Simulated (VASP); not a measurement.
LiPb3, 4 atoms in the cell. The structure is tetragonal, space group I4/mmm (No. 139). The conventional cell has a = 4.796 Å, b = 4.796 Å, c = 9.814 Å, α = 90.00°, β = 90.00°, γ = 90.00°. Within 4.5 Å of Li (site symmetry 4/mmm) lie 12 Pb at 3.39 to 3.43 Å. Within 4.5 Å of Pb (site symmetry -4m2) lie 8 Pb at 3.39 to 3.43 Å and 4 Li at 3.43 Å. Within 4.5 Å of Pb (site symmetry 4/mmm) lie 4 Li at 3.39 Å and 8 Pb at 3.43 Å. 

| Property | Result |
| --- | --- |
| Program | VASP 6.6.1 |
| Task | single point |
| Functional | r2SCAN |
| Potentials or basis | VASP PAW PBE potentials, release 64 (Li_sv, Pb_d) |
| Cutoff | 520 eV |
| k mesh | 7 × 7 × 7 |
| Occupations | fermi-dirac, width 0.1 eV |
| Spin | no spin polarisation |
| Dipole correction | no |
| Further INCAR settings | ALGO = Normal; EDIFF = 1e-07; NBANDS = 30 |

Potentials or basis: VASP PAW PBE potentials, release 64 (Li_sv, Pb_d).

Launch:

```bash
$ cat potpaw_PBE.64/Li_sv/POTCAR potpaw_PBE.64/Pb_d/POTCAR > POTCAR
$ cp INCAR.step1 INCAR
$ mpirun -np 1 vasp_std > vasp.out
$ cp INCAR.step2 INCAR
$ mpirun -np 1 vasp_std > vasp.out
```

Hardware: 1 thread of Oxide Virtual Turin-like Processor, with other jobs on the host.

Question: Estimate the wall time of this run.

Answer: It took 27 min on 1 thread of Oxide Virtual Turin-like Processor, with other jobs on the host, peak memory 0.38 GiB. Counts: k points 40.
